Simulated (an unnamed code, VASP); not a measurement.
**Two plane-wave programs on CuO3**

```xyz
4
Lattice="3.3645 0.0000 0.0000 0.0000 3.3645 0.0000 0.0000 0.0000 3.3645" Properties=species:S:1:pos:R:3 pbc="T T T"
Cu    0.0000    0.0000    0.0000
O     0.0000    1.6822    1.6822
O     1.6822    0.0000    1.6822
O     1.6822    1.6822    0.0000
```

Alike in both runs: task relaxation of cell and atoms; functional PBE; k mesh 14 × 14 × 14; occupations gaussian, width 0.1 eV; collinear spin.

|  | VASP | unnamed code |
| --- | --- | --- |
| version | VASP 6.6.1 | unnamed code |
| potentials or method | VASP PAW PBE potentials, release 64 (Cu, O) | scalar-relativistic, plane waves, PAW |
| plane-wave cutoff (eV) | 600 | 420 |
| valence electrons in the cell | 29 | 37 |

```tsv
	VASP	unnamed code	unnamed code less VASP
gap on the k mesh at the Fermi level, each at its own relaxed structure (eV)	none	none	-
net moment per atom (μB)	0.00	1.25	+1.250
size of the moment on the site where the two differ most (μB)	0.00	1.45	+1.445
relaxed volume (Å³/atom)	8.73	9.52	+0.794
relaxed length of the cell vector where the two differ most in proportion (Å)	3.269	3.365	+0.0962
```

The net moments are unlike, so the other rows may belong to different states. Site moments also hang on the region over which each program counts them. A gap of «none» marks a metal or a gap that the smearing closes. VASP's potentials hold 29 valence electrons a cell and the unnamed code's 37, so a difference there can come from the potentials and not from the codes.

Run times:

- unnamed code: 75 s of wall time on 1 thread of an Intel Xeon Platinum 8259CL (Skylake/Cascade Lake), started by `dft run input.yaml --threads 1 --pin off --max-ram 2560MiB --backend cpu --events-out ev --progress --plain --runs-dir out`.

Each run was timed once on a host shared with other jobs, which can slow it. The unnamed code's time covers its whole relaxation, of 3 steps. The unnamed code was a development build.
